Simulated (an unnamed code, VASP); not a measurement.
One calculation of HfN, two programs

```xyz
2
Lattice="3.4332 0.0000 0.0000 -1.7166 2.9732 0.0000 0.0000 0.0000 3.9698" Properties=species:S:1:pos:R:3 pbc="T T T"
Hf    0.0000    0.0000    1.9849
N     0.0000    0.0000    0.0000
```

Alike in both runs: task relaxation of cell and atoms; functional PBEsol-based screened hybrid with a share of 0.25 of exact exchange and HFSCREEN = 0.207; k mesh 5 × 5 × 4; occupations fermi-dirac, width 0.05 eV; no spin polarisation.

```csv
,VASP,unnamed code
version,VASP 6.6.1,unnamed code
potentials or method,"VASP PAW PBE potentials, release 64 (Hf_pv, N)",unnamed-code PAW
plane-wave cutoff (eV),600,420
valence electrons in the cell,15,31
```

|  | VASP | unnamed code | unnamed code less VASP |
| --- | --- | --- | --- |
| gap on the k mesh at the Fermi level, each at its own relaxed structure (eV) | none | none | - |
| relaxed volume (Å³/atom) | 20.27 | 20.51 | +0.235 |
| relaxed length of the cell vector where the two differ most in proportion (Å) | 3.490 | 3.507 | +0.0169 |

VASP's potentials were made for PBE, not for PBEsol-based screened hybrid. A gap of «none» marks a metal or a gap that the smearing closes. VASP's potentials hold 15 valence electrons a cell and the unnamed code's 31, so a difference there can come from the potentials and not from the codes.

The k mesh is coarse, so the values compare programs but aren't converged. Spin-orbit coupling is off throughout. Noted on the unnamed code's run: the plane-wave basis is chosen anew once the cell has moved, so the energies of steps on either side of that aren't comparable.

Cost of the runs:

|  | VASP | unnamed code |
| --- | --- | --- |
| wall time | not given | 103 s |
| run on | 1 core | 2 threads |
| processor | Intel Xeon 6975P-C (Granite Rapids) | AMD EPYC 7R13 (Zen 3) |
| GPUs | none | 1 NVIDIA H100 GPU |
| launch command | `mpirun -np 1 vasp_std > vasp.out` | not recorded |

Each time is that of a single run on a shared host, so it is rough. The unnamed code's time covers its whole relaxation, of 10 steps. The unnamed code was a development build. These times show the scale of the cost.
